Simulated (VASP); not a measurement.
# CdSe (F-43m) in VASP: a series of runs, part 2 of 2

VASP 6.6.1.

## 3. G0W0 quasiparticle levels, r2SCAN

The input, POSCAR:

```
CdSe
1.0
    0.0000000000      3.0677809647      3.0677809647
    3.0677809647      0.0000000000      3.0677809647
    3.0677809647      3.0677809647      0.0000000000
Cd Se
1 1
Direct
    0.0000000000      0.0000000000      0.0000000000
    0.2500000000      0.2500000000      0.2500000000
```

The input, INCAR.step1:

```
SYSTEM = CdSe
  PREC = Accurate
  ENCUT = 500
  EDIFF = 1E-8
  ISMEAR = 0
  SIGMA = 0.01
  LREAL = .False.
  LASPH = .True.
  NELM = 100
  ALGO = Normal
  LWAVE = .True.
  LCHARG = .False.
  METAGGA = R2SCAN
  LMIXTAU = .True.
```

The input, INCAR.step2:

```
SYSTEM = CdSe
  PREC = Accurate
  ENCUT = 500
  EDIFF = 1E-8
  ISMEAR = 0
  SIGMA = 0.01
  LREAL = .False.
  LASPH = .True.
  NELM = 1
  ALGO = Exact
  LWAVE = .True.
  LCHARG = .False.
  METAGGA = R2SCAN
  LMIXTAU = .True.
  NBANDS = 85
  LOPTICS = .True.
  ISTART = 1
```

The input, INCAR.step3:

```
SYSTEM = CdSe
  PREC = Accurate
  ENCUT = 500
  EDIFF = 1E-8
  ISMEAR = 0
  SIGMA = 0.01
  LREAL = .False.
  LASPH = .True.
  ALGO = EVGW0
  LWAVE = .False.
  LCHARG = .False.
  METAGGA = R2SCAN
  LMIXTAU = .True.
  NELMGW = 1
  NBANDS = 85
  ENCUTGW = 150.0
  NOMEGA = 96
  PRECFOCK = Fast
  ISTART = 1
  NBANDSGW = 17
  OMEGAMAX = 20
```

The input, KPOINTS:

```
Automatic mesh
0
Gamma
  4 4 4
  0 0 0
```

Potentials or basis: VASP PAW PBE potentials, release 64 (Cd_GW, Se_GW).

On the command line:

```
cat potpaw_PBE.64/Cd_GW/POTCAR potpaw_PBE.64/Se_GW/POTCAR > POTCAR
cp INCAR.step1 INCAR
mpirun -np 1 vasp_std > vasp.out
cp INCAR.step2 INCAR
mpirun -np 1 vasp_std > vasp.out
cp INCAR.step3 INCAR
mpirun -np 1 vasp_std > vasp.out
```

OUTCAR:

```text
SYSTEM = CdSe
   PREC = Accurate
   ENCUT = 500
   EDIFF = 1E-8
   ISMEAR = 0
   LREAL = .False.
   LASPH = .True.
   METAGGA = R2SCAN
   NELMGW = 1
   ENCUTGW = 150.0
   PRECFOCK = Fast
   ISTART = 1

 ion  position               nearest neighbor table
   1  0.000  0.000  0.000-   2 2.66   2 2.66   2 2.66   2 2.66
   2  0.250  0.250  0.250-   1 2.66   1 2.66   1 2.66   1 2.66

  LATTYP: Found a face centered cubic cell.
 ALAT       =     6.1355619294

  Lattice vectors:

 A1 = (   0.0000000000,   3.0677809647,   3.0677809647)
 A2 = (   3.0677809647,   0.0000000000,   3.0677809647)
 A3 = (   3.0677809647,   3.0677809647,   0.0000000000)

Analysis of symmetry for initial positions (statically):
=====================================================================
 Subroutine PRICEL returns:
 Original cell was already a primitive cell.

 Routine SETGRP: Setting up the symmetry group for a
 face centered cubic supercell.

 Subroutine GETGRP returns: Found 24 space group operations
 (whereof 24 operations were pure point group operations)
 out of a pool of 48 trial point group operations.

The static configuration has the point symmetry T_d .

Analysis of symmetry for dynamics (positions and initial velocities):
=====================================================================
 Subroutine PRICEL returns:
 Original cell was already a primitive cell.

 Routine SETGRP: Setting up the symmetry group for a
 face centered cubic supercell.

 Subroutine GETGRP returns: Found 24 space group operations
 (whereof 24 operations were pure point group operations)
 out of a pool of 48 trial point group operations.

The dynamic configuration has the point symmetry T_d .

 Subroutine INISYM returns: Found 24 space group operations
 (whereof 24 operations are pure point group operations),
 and found     1 'primitive' translations

----------------------------------------------------------------------------------------

                                     Primitive cell

  volume of cell :      57.7435

  direct lattice vectors                    reciprocal lattice vectors
     0.000000000  3.067780965  3.067780965    -0.162984257  0.162984257  0.162984257
     3.067780965  0.000000000  3.067780965     0.162984257 -0.162984257  0.162984257
     3.067780965  3.067780965  0.000000000     0.162984257  0.162984257 -0.162984257

  length of vectors
     4.338497447  4.338497447  4.338497447     0.282297013  0.282297013  0.282297013

  position of ions in fractional coordinates (direct lattice)
     0.000000000  0.000000000  0.000000000
     0.250000000  0.250000000  0.250000000

  ion indices of the primitive-cell ions
   primitive index   ion index
                 1           1
                 2           2

----------------------------------------------------------------------------------------

 KPOINTS: Automatic mesh

Automatic generation of k-mesh.
 Grid dimensions read from file:
 generate k-points for:    4    4    4

 Generating k-lattice:

  Cartesian coordinates                     Fractional coordinates (reciprocal lattice)
    -0.040746064  0.040746064  0.040746064     0.250000000  0.000000000  0.000000000
     0.040746064 -0.040746064  0.040746064     0.000000000  0.250000000  0.000000000
     0.040746064  0.040746064 -0.040746064     0.000000000  0.000000000  0.250000000

  Length of vectors
     0.070574253  0.070574253  0.070574253

  Shift w.r.t. Gamma in fractional coordinates (k-lattice)
     0.000000000  0.000000000  0.000000000

 Subroutine IBZKPT returns following result:
 ===========================================

 Found      8 irreducible k-points:

 Following reciprocal coordinates:
            Coordinates               Weight
  0.000000  0.000000  0.000000      1.000000
  0.250000  0.000000  0.000000      8.000000
  0.500000  0.000000  0.000000      4.000000
  0.250000  0.250000  0.000000      6.000000
  0.500000  0.250000  0.000000     24.000000
 -0.250000  0.250000  0.000000     12.000000
  0.500000  0.500000  0.000000      3.000000
 -0.250000  0.500000  0.250000      6.000000
   k-points           NKPTS =      8   k-points in BZ     NKDIM =     64   number of bands    NBANDS=     85
   number of dos      NEDOS =    301   number of ions     NIONS =      2
   total plane-waves  NPLWV =  32768
   dimension x,y,z NGX =    32 NGY =   32 NGZ =   32
   dimension x,y,z NGXF=    64 NGYF=   64 NGZF=   64
   ions per type =               1   1
   NGX,Y,Z   is equivalent  to a cutoff of  12.26, 12.26, 12.26 a.u.
   NGXF,Y,Z  is equivalent  to a cutoff of  24.52, 24.52, 24.52 a.u.
 SYSTEM =  CdSe
   PREC   = accura    normal or accurate (medium, high low for compatibility)
   ISTART =      1    job   : 0-new  1-cont  2-samecut
   ICHARG =      0    charge: 1-file 2-atom 10-const
   ISPIN  =      1    spin polarized calculation?
   LNONCOLLINEAR =      F non collinear calculations
   LSORBIT =      F    spin-orbit coupling
   LASPH  =      T    aspherical Exc in radial PAW
   ENCUT  =  500.0 eV  36.75 Ry    6.06 a.u.   7.91  7.91  7.91*2*pi/ulx,y,z
   NELM   =     60;   NELMIN=  2; NELMDL=  0     # of ELM steps
   EDIFF  = 0.1E-07   stopping-criterion for ELM
   LREAL  =      F    real-space projection
   EDIFFG = 0.1E-06   stopping-criterion for IOM
   NSW    =      0    number of steps for IOM
   IBRION =     -1    ionic relax: 0-MD 1-quasi-New 2-CG
   NFREE  =      0    steps in history (QN), initial steepest desc. (CG)
   ISIF   =      0    stress and relaxation
   ISYM   =      3    0-nonsym 1-usesym 2-fastsym
   POTIM  = 0.5000    time-step for ionic-motion
   TEBEG  =    0.0;   TEEND  =   0.0 temperature during run
   PSTRESS=    0.0 pullay stress
   NELECT =      18.0000    total number of electrons
   NUPDOWN=      -1.0000    fix difference up-down
   EMIN   =  10.00;   EMAX   =-10.00  energy-range for DOS
   EFERMI =   0.00;   METHOD = LEGACY
   ISMEAR =     0;   SIGMA  =   0.01  broadening in eV -4-tet -1-fermi 0-gaus
   EFERMI_NEDOS =   21; number of points for ismear=-14 and -15
   IALGO  =     38    algorithm
   IMIX   =      4    mixing-type and parameters
     AMIX     =   0.40;   BMIX     =  1.00
     AMIX_MAG =   1.60;   BMIX_MAG =  1.00
  volume/ion in A,a.u.               =      28.87       194.84
  Fermi-wavevector in a.u.,A,eV,Ry     =   1.110021  2.097636 16.764382  1.232147
  Thomas-Fermi vector in A             =   2.246568
   LORBIT       =      0    0 simple, 1 ext, 2 COOP (PROOUT), +10 PAW based schemes
   METAGGA = R2SCAN    functional components
   LHFCALC =     T    Hartree Fock is set to
   PRECFOCK=fast      Normal, Fast or Accurate (Low or Medium for compatibility)
   ENCUT4O =  -1.0   cutoff for four orbital integrals eV
   NKREDX  =     1    reduce k-point grid by
   NKREDY  =     1    reduce k-point grid by
   NKREDZ  =     1    reduce k-point grid by
   AEXX    =    1.0000 exact exchange contribution
   HFSCREEN=    0.0000 screening length (either q_TF or 0.3 A-1)
   HFSCREENC=   0.0000 screening length for correlation (either q_TF or 0.3 A-1)
   ENCUTFOCK=  -1.0 apply spherical cutoff to Coloumb kernel
   IVDW    =     0    specifies the selected vdW correction
   LEPSILON=     F    determine dielectric tensor
   LRPA    =     F    only Hartree local field effects (RPA)
   LRPAFORCE           =     F    calculate RPA forces
   ENCUTGW             = 150.0    cutoff for response function in eV
   ENCUTGWSOFT         = 120.0    soft cutoff for Coulomb kernel in GW response function in eV
   ENCUTLF             =  -1.0    cutoff for local field effects
   NELMGW              =     1    number of iterations in solving QP/BSE equation
   NELMHF              =     1    number of iterations in the inner HF iteration
   NKREDLFX            =     1    NKREDLFY  =   1   NKREDLFZ  =   1
 non-spin polarized calculation
 Gauss-broadening in eV      SIGMA  =   0.01
  energy-cutoff  :      500.00
  volume of cell :       57.74
 maximum number of plane-waves:      1476
  NGX = 18; NGY = 18; NGZ = 18
   NGX = 15   NGY = 15   NGZ = 15
 maximum number of plane-waves:       259
 NGX is ok and might be reduce to    18

 QP shifts <psi_nk| G(iteration)W_0 |psi_nk>: iteration 1
 for sc-GW calculations column KS-energies equals QP-energies in previous step
 and V_xc(KS)=  KS-energies - (<T + V_ion + V_H > + <T+V_H+V_ion>^1  + <V_x>^1)

 k-point   1 :       0.0000    0.0000    0.0000
  band No.  KS-energies  QP-energies   sigma(KS)   V_xc(KS)     V^pw_x(r,r')   Z            occupation Imag(sigma)

      1     -11.2637     -11.0437     -12.8376     -13.1905     -19.6832       0.6236       2.0000       1.0348
      2      -6.4936      -7.6611     -17.5528     -15.8511     -22.9932       0.6860       2.0000       1.2106
      3      -6.4936      -7.6611     -17.5528     -15.8511     -22.9932       0.6860       2.0000       1.2106
      4      -6.4936      -7.6611     -17.5528     -15.8511     -22.9932       0.6860       2.0000       1.2106
      5      -6.1199      -7.4197     -18.0036     -16.1478     -23.3241       0.7004       2.0000       1.2070
      6      -6.1199      -7.4197     -18.0036     -16.1478     -23.3241       0.7004       2.0000       1.2070
[... 9 lines left out ...]
     16      13.1798      13.4346      -8.8711      -9.2153      -4.2850       0.7402       0.0000      -0.2278
     17      14.1546      13.9169      -6.8196      -6.5002      -1.9182       0.7444       0.0000      -0.3976
[... 130 lines left out ...]
      1     -10.7915     -10.6068     -13.5368     -13.8073     -20.1730       0.6826       2.0000       1.0924
      2      -6.3044      -7.5295     -17.7682     -16.0062     -23.1700       0.6953       2.0000       1.2190
      3      -6.3044      -7.5295     -17.7682     -16.0062     -23.1700       0.6953       2.0000       1.2190
      4      -6.1544      -7.4316     -17.9621     -16.1356     -23.3224       0.6992       2.0000       1.2301
      5      -6.1143      -7.3958     -17.9530     -16.1208     -23.2935       0.6994       2.0000       1.2247
      6      -5.6538      -6.8194     -17.8881     -16.2345     -23.2109       0.7049       2.0000       1.1569
[... 9 lines left out ...]
     16      15.1448      15.3977      -8.7985      -9.1378      -3.7147       0.7453       0.0000      -0.4339
     17      15.2285      15.5573      -9.5763     -10.0159      -4.4601       0.7480       0.0000      -0.4852
```

Run time: 4.8 min. Hardware: 1 thread of Intel Xeon Platinum 8488C (Sapphire Rapids), shared host; peak memory 0.63 GiB.

What came out:

```
Quasiparticle gap                                   : 1.43 eV
Least direct quasiparticle gap                      : 1.43 eV
Band gap of the starting levels on the mesh         : 1.01 eV
Least direct gap of the starting levels on the mesh : 1.01 eV
```

Caveat: the k points lie up to 0.44 Å⁻¹ apart; bands, screening cutoff and mesh are small and nothing is extrapolated, so the quasiparticle values aren't converged; the structure was generated, so it needn't be the stable form of CdSe.
